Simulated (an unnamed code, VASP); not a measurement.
**Ru: VASP beside the unnamed code**

INCAR

```
SYSTEM = Ru
ALGO     = Normal         ! electronic algorithm
EDIFF    = 1E-7           ! SCF threshold, eV
ENCUT    = 520            ! plane-wave cutoff, eV
ISIF     = 2              ! what is computed and relaxed
ISMEAR   = -1             ! smearing method
LASPH    = .TRUE.         ! aspherical terms in the spheres
LCHARG   = .FALSE.        ! write CHGCAR
LREAL    = .FALSE.        ! projectors in reciprocal space
LWAVE    = .FALSE.        ! write WAVECAR
NBANDS   = 13             ! bands
NELM     = 100            ! most SCF steps
PREC     = Accurate       ! precision mode
SIGMA    = 0.1            ! smearing width, eV
```

File KPOINTS:

```
k-points
0
G
  17 17 17
  0 0 0
```

POSCAR

```
Ru
1.0
   -1.5003556195      1.5003556195      1.5003556195
    1.5003556195     -1.5003556195      1.5003556195
    1.5003556195      1.5003556195     -1.5003556195
Ru
1
Direct
    0.0000000000      0.0000000000      0.0000000000
```

Input for the unnamed code:

```yaml
crystal:
  lattice:
    - [-1.5003556195, 1.5003556195, 1.5003556195]
    - [1.5003556195, -1.5003556195, 1.5003556195]
    - [1.5003556195, 1.5003556195, -1.5003556195]
  atoms:
    - { symbol: Ru, position: [0.0, 0.0, 0.0] }
hamiltonian:
  xc: lda
  pseudopotentials:
    kind: paw
    paw:
      Ru: "pseudopotentials/Ru.paw"
basis:
  ecutwfc: 420
  fft_grid_basis: typed
kpoints:
  mp_grid: { grid: [17, 17, 17], shift: [0, 0, 0] }
magnetization:
  spin_polarized: false
scf:
  occupations: { method: fermi_dirac, width: 0.1 }
  lower_state_search: "off"
output:
  stress: true
```

Alike in both runs: task single point; functional LDA; k mesh 17 × 17 × 17; occupations fermi-dirac, width 0.1 eV; no spin polarisation.

|  | VASP | unnamed code |
| --- | --- | --- |
| version | VASP 6.6.1 | unnamed code |
| potentials or method | VASP PAW LDA potentials, release 64 (Ru_pv), cutoff 520 eV | plane waves (420 eV) with PAW, scalar-relativistic |
| valence electrons in the cell | 14 | 16 |

The unnamed code gave:

| Item | Value |
| --- | --- |
| pressure (GPa) | 0.2 |

**Question.** Which values does VASP return?

**Answer.** Pressure (GPa): 1.0.

LDA's correlation is that of Perdew and Zunger in VASP and of Perdew and Wang (1992) in the unnamed code. VASP's potentials hold 14 valence electrons a cell and the unnamed code's 16, so a difference there can come from the potentials and not from the codes.

Time and hardware:

- unnamed code: 0.97 s of wall time on 2 threads of an Arm Neoverse V1.

Each time is that of a single run on a shared host, so it is rough. A run may also have computed things that aren't shown. The unnamed code was a development build.
